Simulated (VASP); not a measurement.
# MoS2 (P-3m1) in VASP: a series of runs

The runs below take MoS2 through single point, relaxation of cell and atoms, with PBE.

All numbers are computed with VASP 6.6.1; they aren't measurements. Logs are shortened: lines on timing, memory, paths and dates and some standing lists are left out, and cuts for length are marked.

## 1. The cell of the first run

The structure is trigonal, space group P-3m1 (No. 164). Conventional cell: a = 3.194 Å, b = 3.194 Å, c = 6.945 Å, α = 90.00°, β = 90.00°, γ = 120.00°. Within 3.2 Å of Mo (site symmetry -3m) lie 6 S at 2.43 Å and 6 Mo at 3.19 Å. S (site symmetry 3m) has 3 Mo at 2.43 Å and 6 S at 3.19 Å within 3.2 Å.

## 2. Single point, PBE

Contents of INCAR:

```
SYSTEM = MoS2
PREC     = Accurate       ! precision mode
ENCUT    = 520            ! plane-wave cutoff, eV
EDIFF    = 1E-6           ! SCF threshold, eV
ISMEAR   = 0              ! smearing method
SIGMA    = 0.1            ! smearing width, eV
LREAL    = .FALSE.        ! projectors in reciprocal space
LASPH    = .TRUE.         ! aspherical terms in the spheres
NELM     = 80             ! most SCF steps
ALGO     = Normal         ! electronic algorithm
ISIF     = 2              ! what is computed and relaxed
LWAVE    = .FALSE.        ! write WAVECAR
LCHARG   = .FALSE.        ! write CHGCAR
GGA      = PE             ! functional
NBANDS   = 20             ! bands
```

Contents of KPOINTS:

```
Automatic mesh
0
G
  15 15 6
  0 0 0
```

Contents of POSCAR:

```
MoS2
1.0
    3.1944367216      0.0000000000      0.0000000000
   -1.5972183608      2.7664633516      0.0000000000
    0.0000000000      0.0000000000      6.9450085544
Mo S
1 2
Direct
    0.0000000000      0.0000000000      0.0000000000
    0.6666666667      0.3333333333      0.7721258274
    0.3333333333      0.6666666667      0.2278741726
```

Potentials or basis: VASP PAW PBE potentials, release 64 (Mo_sv, S).

Started as:

```
> cat potpaw_PBE.64/Mo_sv/POTCAR potpaw_PBE.64/S/POTCAR > POTCAR
> mpirun -np 1 vasp_std > vasp.out
```

OUTCAR:

```text
SYSTEM = MoS2
   PREC = Accurate
   ENCUT = 520
   EDIFF = 1E-6
   ISMEAR = 0
   LREAL = .FALSE.
   LASPH = .TRUE.
   NELM = 80
   ISIF = 2
   GGA = PE

 ion  position               nearest neighbor table
   1  0.000  0.000  0.000-   2 2.43   3 2.43   2 2.43   3 2.43   2 2.43   3 2.43
   2  0.667  0.333  0.772-   1 2.43   1 2.43   1 2.43
   3  0.333  0.667  0.228-   1 2.43   1 2.43   1 2.43

  LATTYP: Found a hexagonal cell.
 ALAT       =     3.1944367216
 C/A-ratio  =     2.1740948905

  Lattice vectors:

 A1 = (   3.1944367216,   0.0000000000,   0.0000000000)
 A2 = (  -1.5972183608,   2.7664633516,   0.0000000000)
 A3 = (   0.0000000000,   0.0000000000,   6.9450085544)

Analysis of symmetry for initial positions (statically):
=====================================================================
 Subroutine PRICEL returns:
 Original cell was already a primitive cell.

 Routine SETGRP: Setting up the symmetry group for a
 hexagonal supercell.

 Subroutine GETGRP returns: Found 12 space group operations
 (whereof 12 operations were pure point group operations)
 out of a pool of 24 trial point group operations.

The static configuration has the point symmetry D_3d.

Analysis of symmetry for dynamics (positions and initial velocities):
=====================================================================
 Subroutine PRICEL returns:
 Original cell was already a primitive cell.

 Routine SETGRP: Setting up the symmetry group for a
 hexagonal supercell.

 Subroutine GETGRP returns: Found 12 space group operations
 (whereof 12 operations were pure point group operations)
 out of a pool of 24 trial point group operations.

The dynamic configuration has the point symmetry D_3d.

 Subroutine INISYM returns: Found 12 space group operations
 (whereof 12 operations are pure point group operations),
 and found     1 'primitive' translations

----------------------------------------------------------------------------------------

                                     Primitive cell

  volume of cell :      61.3751

  direct lattice vectors                    reciprocal lattice vectors
     3.194436722  0.000000000  0.000000000     0.313044235  0.180736173  0.000000000
    -1.597218361  2.766463352  0.000000000     0.000000000  0.361472347  0.000000000
     0.000000000  0.000000000  6.945008554     0.000000000  0.000000000  0.143988304

  length of vectors
[... 68 lines left out ...]
   total plane-waves  NPLWV =  31104
   dimension x,y,z NGX =    24 NGY =   24 NGZ =   54
   dimension x,y,z NGXF=    48 NGYF=   48 NGZF=  108
   ions per type =               1   2
   NGX,Y,Z   is equivalent  to a cutoff of  12.49, 12.49, 12.93 a.u.
   NGXF,Y,Z  is equivalent  to a cutoff of  24.98, 24.98, 25.85 a.u.
 SYSTEM =  MoS2
   PREC   = accura    normal or accurate (medium, high low for compatibility)
   ISTART =      0    job   : 0-new  1-cont  2-samecut
   ICHARG =      2    charge: 1-file 2-atom 10-const
   ISPIN  =      1    spin polarized calculation?
   LNONCOLLINEAR =      F non collinear calculations
   LSORBIT =      F    spin-orbit coupling
   LASPH  =      T    aspherical Exc in radial PAW
   ENCUT  =  520.0 eV  38.22 Ry    6.18 a.u.   5.94  5.94 12.91*2*pi/ulx,y,z
   NELM   =     80;   NELMIN=  2; NELMDL= -5     # of ELM steps
   EDIFF  = 0.1E-05   stopping-criterion for ELM
   LREAL  =      F    real-space projection
[... 7 lines left out ...]
   TEBEG  =    0.0;   TEEND  =   0.0 temperature during run
   PSTRESS=    0.0 pullay stress
   NELECT =      26.0000    total number of electrons
   NUPDOWN=      -1.0000    fix difference up-down
   EMIN   =  10.00;   EMAX   =-10.00  energy-range for DOS
   EFERMI =   0.00;   METHOD = LEGACY
   ISMEAR =     0;   SIGMA  =   0.10  broadening in eV -4-tet -1-fermi 0-gaus
   EFERMI_NEDOS =   21; number of points for ismear=-14 and -15
   IALGO  =     38    algorithm
   IMIX   =      4    mixing-type and parameters
     AMIX     =   0.40;   BMIX     =  1.00
     AMIX_MAG =   1.60;   BMIX_MAG =  1.00
  volume/ion in A,a.u.               =      20.46       138.06
  Fermi-wavevector in a.u.,A,eV,Ry     =   1.229519  2.323454 20.568162  1.511717
  Thomas-Fermi vector in A             =   2.364403
   LORBIT       =      0    0 simple, 1 ext, 2 COOP (PROOUT), +10 PAW based schemes
   GGA     = PE    functional components
   LHFCALC =     F    Hartree Fock is set to
   AEXX    =    0.0000 exact exchange contribution
   IVDW    =     0    specifies the selected vdW correction
   LEPSILON=     F    determine dielectric tensor
   LRPA    =     F    only Hartree local field effects (RPA)
 non-spin polarized calculation
 Gauss-broadening in eV      SIGMA  =   0.10
  energy-cutoff  :      520.00
  volume of cell :       61.38
 maximum number of plane-waves:      1674
   NGX = 11   NGY = 11   NGZ = 25

 number of electron      25.9999999 magnetization

 Free energy of the ion-electron system (eV)
  ---------------------------------------------------
  ext. energy  EPLUGINS =         0.00000000
  ---------------------------------------------------
  free energy    TOTEN  =       -21.02382846 eV

  energy without entropy =      -21.01480393  energy(sigma->0) =      -21.01931619

 E-fermi :   6.1036     XC(G=0):  -9.9040

 val. band max:        6.0912059691   @ k =   0.0000   0.0667   0.3333
 cond. band min:       6.1047857539   @ k =   0.0667   0.0000   0.3333
 fundamental gap:      0.0135797848
 Fermi energy:         6.1035868549

 k-point     1 :       0.0000    0.0000    0.0000
  band No.  band energies     occupation
      1     -55.7403      2.00000
      2     -29.7773      2.00000
      3     -29.7194      2.00000
      4     -29.7194      2.00000
      5      -8.7259      2.00000
      6      -7.5164      2.00000
[... 541 lines left out ...]
     19      13.2923      0.00000
     20      15.1573      0.00000

 [... further k-points ...]
[... 5 lines left out ...]
  --------------------------------------------------------------------------------------
  -------------------------------------------------------------------------------------
  Total       -0.0249907     -0.0249907     -0.0299453      0.0000000      0.0000000      0.0000000
  in kB       -0.6523733     -0.6523733     -0.7817140      0.0000000      0.0000000      0.0000000
  external PRESSURE =      -0.6954869 kB  Pullay stress =       0.0000000 kB

 VOLUME and BASIS-vectors are now :
 -----------------------------------------------------------------------------
  energy-cutoff  :      520.00
  volume of cell :       61.38
      direct lattice vectors                 reciprocal lattice vectors
     3.194436722  0.000000000  0.000000000     0.313044235  0.180736173  0.000000000
    -1.597218361  2.766463352  0.000000000     0.000000000  0.361472347  0.000000000
     0.000000000  0.000000000  6.945008554     0.000000000  0.000000000  0.143988304

 POSITION                                       TOTAL-FORCE (eV/Angst)
 -----------------------------------------------------------------------------------
      0.00000      0.00000      0.00000        -0.000000      0.000000      0.000000
      1.59722      0.92215      5.36242        -0.000000     -0.000000      0.004227
     -0.00000      1.84431      1.58259         0.000000      0.000000     -0.004227
 -----------------------------------------------------------------------------------
    total drift:                                0.000000      0.000000     -0.000000

  FREE ENERGIE OF THE ION-ELECTRON SYSTEM (eV)
  ---------------------------------------------------
  free  energy   TOTEN  =       -21.0238284562 eV

  energy  without entropy=      -21.0148039299  energy(sigma->0) =      -21.01931619
```

OSZICAR:

```text
N       E                     dE             d eps       ncg     rms          rms(c)
DAV:   1     0.182469497731E+03    0.18247E+03   -0.13265E+04  5896   0.121E+03
DAV:   2    -0.148817035213E+02   -0.19735E+03   -0.19228E+03  7172   0.309E+02
DAV:   3    -0.225823649945E+02   -0.77007E+01   -0.76088E+01  7404   0.568E+01
DAV:   4    -0.226827463464E+02   -0.10038E+00   -0.10026E+00  7104   0.671E+00
DAV:   5    -0.226846272948E+02   -0.18809E-02   -0.18807E-02  7372   0.891E-01    0.223E+01
DAV:   6    -0.216805776448E+02    0.10040E+01   -0.16467E+01  6056   0.215E+01    0.945E+00
DAV:   7    -0.212030125484E+02    0.47757E+00   -0.76452E+00  5988   0.139E+01    0.597E+00
DAV:   8    -0.210237664542E+02    0.17925E+00   -0.96748E-01  6356   0.535E+00    0.177E+00
DAV:   9    -0.210256390437E+02   -0.18726E-02   -0.34895E-02  6724   0.114E+00    0.663E-01
DAV:  10    -0.210240393612E+02    0.15997E-02   -0.20301E-02  6420   0.843E-01    0.186E-01
DAV:  11    -0.210238673843E+02    0.17198E-03   -0.10841E-03  6656   0.209E-01    0.781E-02
DAV:  12    -0.210238056012E+02    0.61783E-04   -0.19895E-04  6704   0.841E-02    0.426E-02
DAV:  13    -0.210238299123E+02   -0.24311E-04   -0.13184E-04  6040   0.674E-02    0.165E-02
DAV:  14    -0.210238281259E+02    0.17864E-05   -0.99724E-06  6936   0.191E-02    0.810E-03
DAV:  15    -0.210238284562E+02   -0.33025E-06   -0.27278E-06  5656   0.967E-03
   1 F= -.21023828E+02 E0= -.21019316E+02  d E =-.902453E-02
```

stdout:

```text
POSCAR found type information on POSCAR MoS
 POSCAR found :  2 types and       3 ions
 scaLAPACK will be used
 LDA part: xc-table for (Slater+PW92), standard interpolation
 POSCAR, INCAR and KPOINTS ok, starting setup
 FFT: planning ... GRIDC
 FFT: planning ... GRID_SOFT
 FFT: planning ... GRID
 WAVECAR not read
 entering main loop
```

Run time: 62 s. Hardware: 1 thread of Intel Xeon 6975P-C (Granite Rapids), shared host; peak memory 0.28 GiB.

Results:

```yaml
Free_energy: -21.0238 eV
Pressure: -0.1 GPa
Largest_force: 0.004 eV/Å
Band_gap_on_the_k_mesh: zero (bands 13 and 14 overlap by 0.83 eV)
```

Forces on the atoms (eV/Å):
```
Mo   0.000  0.000  0.000
S    0.000  0.000  0.004
S    0.000  0.000 -0.004
```

Levels at points of the mesh, in eV from the Fermi level:
| k point | band 11 | band 12 | band 13 | band 14 | band 15 | band 16 |
| --- | --- | --- | --- | --- | --- | --- |
| (0.00, 0.00, 0.00) | -1.20 | -0.93 | -0.93 | -0.25 | -0.25 | 3.13 |
| (0.00, 0.00, 0.50) | -0.94 | -0.94 | -0.58 | -0.27 | -0.27 | 3.18 |

Caveat: this functional lacks dispersion, which binds layers or chains, so the pressure and a relaxed spacing across them are unreliable.

## 3. Relaxation of cell and atoms, PBE

This run uses another cell than the first one, of 19.56 Å³/atom.

Contents of INCAR:

```
ALGO = Normal
EDIFF = 1E-7
EDIFFG = -0.01
ENCUT = 600
GGA = PE
IBRION = 2
ISIF = 3
ISMEAR = 0
LASPH = T
LCHARG = F
LREAL = F
LWAVE = F
NELM = 100
NSW = 80
PREC = Accurate
SIGMA = 0.1
```

Contents of KPOINTS:

```
k-points
0
Gamma
  15 15 6
```

Contents of POSCAR:

```
MoS2
1.0
    3.2001347580      0.0000000000      0.0000000000
   -1.6000673790      2.7713979960      0.0000000000
    0.0000000000      0.0000000000      6.6155165419
Mo S
1 2
Direct
    0.0000000000      0.0000000000      0.0000000000
    0.6666666667      0.3333333333      0.7613878384
    0.3333333333      0.6666666667      0.2386121616
```

Potentials or basis: VASP PAW PBE potentials, release 64 (Mo_sv, S).

Started as:

```
> cat potpaw_PBE.64/Mo_sv/POTCAR potpaw_PBE.64/S/POTCAR > POTCAR
> mpirun -np 1 vasp_std > vasp.out
```

OUTCAR:

```text
EDIFF = 1E-7
   EDIFFG = -0.01
   ENCUT = 600
   GGA = PE
   IBRION = 2
   ISIF = 3
   ISMEAR = 0
   LASPH = T
   LREAL = F
   NELM = 100
   NSW = 80
   PREC = Accurate

 ion  position               nearest neighbor table
   1  0.000  0.000  0.000-   2 2.43   3 2.43   2 2.43   3 2.43   2 2.43   3 2.43
   2  0.667  0.333  0.761-   1 2.43   1 2.43   1 2.43
   3  0.333  0.667  0.239-   1 2.43   1 2.43   1 2.43

  LATTYP: Found a hexagonal cell.
 ALAT       =     3.2001347580
 C/A-ratio  =     2.0672618631

  Lattice vectors:

 A1 = (   3.2001347580,   0.0000000000,   0.0000000000)
 A2 = (  -1.6000673790,   2.7713979960,   0.0000000000)
 A3 = (   0.0000000000,   0.0000000000,   6.6155165419)

Analysis of symmetry for initial positions (statically):
=====================================================================
 Subroutine PRICEL returns:
[... 371 lines left out ...]

 E-fermi :   6.3981     XC(G=0): -10.0929

 val. band max:        6.3936445254   @ k =   0.3333   0.2667   0.3333
 cond. band min:       6.3991117629   @ k =   0.2000   0.1333   0.3333
 fundamental gap:      0.0054672375
 Fermi energy:         6.3981119766

 k-point     1 :       0.0000    0.0000    0.0000
  band No.  band energies     occupation
      1     -55.4362      2.00000
      2     -29.4773      2.00000
      3     -29.4137      2.00000
      4     -29.4137      2.00000
      5      -8.4490      2.00000
      6      -7.2081      2.00000
[... 457 lines left out ...]
      4     -29.4006      2.00000
      5      -6.5970      2.00000
      6      -6.2165      2.00000
[... 9 lines left out ...]
     16       8.8752      0.00000
     17      10.0376      0.00000

 [... further k-points ...]

------------------------ aborting loop because EDIFF is reached ----------------------------------------

  FORCE on cell =-STRESS in cart. coord.  units (eV):
  Direction    XX          YY          ZZ          XY          YZ          ZX
  --------------------------------------------------------------------------------------
  -------------------------------------------------------------------------------------
  Total        0.0271589      0.0271589      0.0030211      0.0000000      0.0000000     -0.0000000
  in kB        0.7279749      0.7279749      0.0809778      0.0000000      0.0000000     -0.0000000
  external PRESSURE =       0.5123092 kB  Pullay stress =       0.0000000 kB
[... 18 lines left out ...]
  FREE ENERGIE OF THE ION-ELECTRON SYSTEM (eV)
  ---------------------------------------------------
  free  energy   TOTEN  =       -21.0232990275 eV

  energy  without entropy=      -21.0147247724  energy(sigma->0) =      -21.01901190

 reached required accuracy - stopping structural energy minimisation
```

It took 7.6 min on 1 thread of Intel Xeon 6975P-C (Granite Rapids), shared host; peak memory 0.31 GiB.

What came out:

* Free energy: -21.0233 eV
* Relaxed volume: 19.92 Å³/atom
* Relaxed cell: a = 3.192 Å, b = 3.192 Å, c = 6.774 Å, α = 90.00°, β = 90.00°, γ = 120.00°
* Space group after relaxing (to 0.1 Å): P-3m1 (No. 164)
* Energy gained by relaxing: 0.5 meV/atom
* Ionic steps: 10
* Pressure after relaxing: 0.1 GPa
* Largest force after relaxing: 0.009 eV/Å
* Band gap on the k mesh: zero (bands 13 and 14 overlap by 0.86 eV)

Forces on the atoms (eV/Å):
```
Mo   0.000  0.000  0.000
S    0.000  0.000  0.009
S    0.000  0.000 -0.009
```

The path:
| step | energy change (eV) | largest force (eV/Å) | pressure (GPa) | volume (Å³) |
| --- | --- | --- | --- | --- |
| 1 | 0.0000 | 0.0094 | -0.03 | 58.67 |
| 2 | -0.0001 | 0.0053 | 0.05 | 58.64 |
| 3 | -0.0002 | 0.0011 | 0.19 | 58.58 |
| 4 | -0.0003 | 0.0143 | 0.11 | 58.62 |
| 5 | -0.0003 | 0.0318 | 0.01 | 58.67 |
| 6 | -0.0003 | 0.0313 | 0.00 | 58.70 |
| 7 | -0.0004 | 0.0299 | 0.01 | 58.77 |
| 8 | -0.0006 | 0.0272 | 0.01 | 58.91 |
| 9 | -0.0009 | 0.0217 | 0.02 | 59.20 |
| 10 | -0.0014 | 0.0087 | 0.05 | 59.77 |

Final structure:
```yaml
crystal:
  lattice:
    - [3.19196, 0.00000, 0.00000]
    - [-1.59598, 2.76432, 0.00000]
    - [0.00000, 0.00000, 6.77425]
  atoms:
    - { symbol: Mo, position: [0.00000, 0.00000, 0.00000] }
    - { symbol: S, position: [0.66667, 0.33333, 0.76621] }
    - { symbol: S, position: [0.33333, 0.66667, 0.23379] }
```

Levels at points of the mesh, in eV from the Fermi level:
| k point | band 11 | band 12 | band 13 | band 14 | band 15 | band 16 |
| --- | --- | --- | --- | --- | --- | --- |
| (0.00, 0.00, 0.00) | -1.25 | -0.93 | -0.93 | -0.24 | -0.24 | 3.13 |
| (0.00, 0.00, 0.50) | -0.93 | -0.93 | -0.52 | -0.26 | -0.26 | 3.19 |

Caveat: this functional lacks dispersion, which binds layers or chains, so the pressure and a relaxed spacing across them are unreliable.
